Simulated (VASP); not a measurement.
Here is a VASP 6.6.1 calculation.

INCAR

```
ALGO = Normal
EDIFF = 1E-6
ENCUT = 520
GGA = PE
ISIF = 2
ISMEAR = -1
LASPH = T
LCHARG = F
LREAL = F
LWAVE = F
NBANDS = 15
NELM = 80
PREC = Accurate
SIGMA = 0.02
```

KPOINTS

```
k-points
0
Gamma
  6 6 6
```

File POSCAR:

```
BaTe
1.0
    0.0708986538      3.5481802537      3.5481802537
    3.5481802537      0.0708986538      3.5481802537
    3.5481802537      3.5481802537      0.0708986538
Ba Te
1 1
Direct
    0.0000000000      0.0000000000      0.0000000000
    0.5000000000      0.5000000000      0.5000000000
```

Potentials or basis: VASP PAW PBE potentials, release 64 (Ba_sv, Te).

Launch:

```console
$ cat potpaw_PBE.64/Ba_sv/POTCAR potpaw_PBE.64/Te/POTCAR > POTCAR
$ mpirun -np 1 vasp_std > vasp.out
```

**Question.** Predict the pressure.

**Answer.** 0.8 GPa.

**Question.** Predict the band gap on the k mesh.

**Answer.** 1.50 eV (least direct gap 1.88 eV).

Stress tensor (GPa, compression positive):
```
 0.81 -0.23 -0.23
-0.23  0.81 -0.23
-0.23 -0.23  0.81
```

Caveat: the cell differs from its parent crystal (epitaxial 111 strain -1.6%); spin-orbit coupling is left out, which moves the levels of the heavy elements. A k mesh can miss the band edges.

The PBE single point behind this (2 atoms in its input) took 30 s (wall time) on one MPI rank of AMD EPYC 9R14 (Zen 4). The host was shared with other jobs, which can slow a run.
